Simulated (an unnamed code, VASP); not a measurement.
## Two plane-wave programs on LiF

```
Li F
1.0
     3.06063    0.00000    0.00000
    -1.53031    2.65058    0.00000
     0.00000    0.00000   14.80992
Li F
6 6
Direct
  0.00000 0.00000 0.99988
  0.33333 0.66667 0.16549
  0.66667 0.33333 0.33290
  0.00000 0.00000 0.49988
  0.66667 0.33333 0.66549
  0.33333 0.66667 0.83290
  0.00000 0.00000 0.12541
  0.33333 0.66667 0.29198
  0.66667 0.33333 0.45934
  0.00000 0.00000 0.62541
  0.66667 0.33333 0.79198
  0.33333 0.66667 0.95934
```

Alike in both runs: functional PBEsol; k mesh 9 × 9 × 2; occupations gaussian, width 0.02 eV; no spin polarisation.

The unnamed code relaxed the structure, and its values are those at the end. VASP's run is a single point on that final structure, the one shown.

|  | VASP | unnamed code |
| --- | --- | --- |
| version | VASP 6.6.1 | unnamed code |
| potentials or method | VASP PAW PBE potentials, release 64 (Li_sv, F) | scalar-relativistic, plane waves, PAW |
| plane-wave cutoff (eV) | 520 | 420 |
| valence electrons in the cell | 60 | 60 |

|  | VASP | unnamed code | unnamed code less VASP |
| --- | --- | --- | --- |
| gap on the k mesh at the Fermi level (eV) | 7.64 | 7.66 | +0.012 |
| least direct gap on the mesh (eV) | 7.64 | 7.66 | +0.012 |

VASP's potentials were made for PBE, not for PBEsol.

Noted on VASP's run: the cutoff is under 1.25 times that of the potentials, so the pressure is a little rough.

How long it took:

|  | unnamed code | VASP |
| --- | --- | --- |
| wall time | 95 s | not given |
| run on | 1 thread | 1 core |
| processor | Arm Neoverse V1 | Intel Xeon 6975P-C (Granite Rapids) |
| launch command | `dft run input.yaml --threads 1 --pin off --max-ram 2560MiB --backend cpu --events-out ev --progress --plain --runs-dir out` | `mpirun -np 1 vasp_std > vasp.out` |

Each run was timed once on a shared host, so it is rough. The unnamed code's time covers its whole relaxation, of 8 steps. The unnamed code was a development build. These times show the scale of the cost.
